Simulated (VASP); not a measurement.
A run of VASP 6.6.1:

INCAR

```
  PREC = Accurate
  ENCUT = 600
  EDIFF = 1E-6
  ISMEAR = 0
  SIGMA = 0.1
  LREAL = F
  LASPH = T
  NELM = 120
  ALGO = Normal
  ISIF = 2
  LWAVE = F
  LCHARG = F
  GGA = PS
  IVDW = 12
  NBANDS = 37
  GGA_COMPAT = F
```

The input KPOINTS:

```
regular mesh
0
Gamma
  6 6 2
```

POSCAR

```
BiBrO
1.0
    3.9160000000      0.0000000000      0.0000000000
    0.0000000000      3.9160000000      0.0000000000
    0.0000000000      0.0000000000      8.0770000000
Bi Br O
2 2 2
Direct
    0.0000000000      0.5000000000      0.1540000000
    0.5000000000      0.0000000000      0.8460000000
    0.0000000000      0.5000000000      0.6530000000
    0.5000000000      0.0000000000      0.3470000000
    0.0000000000      0.0000000000      0.0000000000
    0.5000000000      0.5000000000      0.0000000000
```

Potentials or basis: VASP PAW PBE potentials, release 64 (Bi_d, Br, O).

The run is started by

```console
$ cat potpaw_PBE.64/Bi_d/POTCAR potpaw_PBE.64/Br/POTCAR potpaw_PBE.64/O/POTCAR > POTCAR
$ mpirun -np 1 vasp_std > vasp.out
```

Hardware: 1 thread of Intel Xeon 8481C, on a shared host.

Problem. How long does it take, and how much memory?

Solution. Wall time 86 s on 1 thread of Intel Xeon 8481C, on a shared host, peak memory 0.32 GiB. Counts: scf iterations 14, k points 20.
